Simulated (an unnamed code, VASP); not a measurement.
## One calculation of CoO, two programs

```xyz
4
Lattice="3.1976 0.0000 0.0000 -1.5988 2.7692 0.0000 0.0000 0.0000 5.2287" Properties=species:S:1:pos:R:3 pbc="T T T"
Co    0.0000    1.8462    2.6319
Co    0.0000    0.0000    0.0182
O     0.0000    1.8462    4.5571
O     0.0000    0.0000    1.9430
```

Alike in both runs: task single point; functional PBE; k mesh 10 × 10 × 5; occupations fermi-dirac, width 0.05 eV; no spin polarisation.

```csv
,VASP,unnamed code
version,VASP 6.6.1,unnamed code
potentials or method,"VASP PAW PBE potentials, release 64 (Co, O)",unnamed-code PAW
plane-wave cutoff (eV),520,420
valence electrons in the cell,30,46
```

```csv
,VASP,unnamed code,unnamed code less VASP
gap on the k mesh at the Fermi level (eV),none,none,-
pressure (GPa),-14.7,-14.8,-0.11
"traceless stress, the component that is largest in VASP (GPa)",5.16,5.26,+0.107
rms of the force components (eV/Å),0.049,0.046,-0.0033
```

Atom by atom the forces differ by 0.003 eV/Å (rms over components). A gap of «none» marks a metal or a gap that the smearing closes. With one functional, cell and mesh, what is left measures potentials, basis and numerics. VASP's potentials hold 30 valence electrons a cell and the unnamed code's 46, so a difference there can come from the potentials and not from the codes.

Run times:

|  | VASP | unnamed code |
| --- | --- | --- |
| wall time | not given | 3.4 s |
| run on | 1 core | 2 threads |
| processor | Intel Xeon Platinum 8488C (Sapphire Rapids) | Intel Xeon Platinum 8259CL (Skylake/Cascade Lake) |
| launch command | `mpirun -np 1 vasp_std > vasp.out` | `dft run input.yaml --threads 2 --pin off --max-ram 5632MiB --backend cpu --events-out ev --progress --plain --runs-dir out` |

Each time is that of a single run on a host shared with other jobs, which can slow it. A run may also have computed things that aren't shown. The unnamed code was a development build. These times show the scale of the cost.
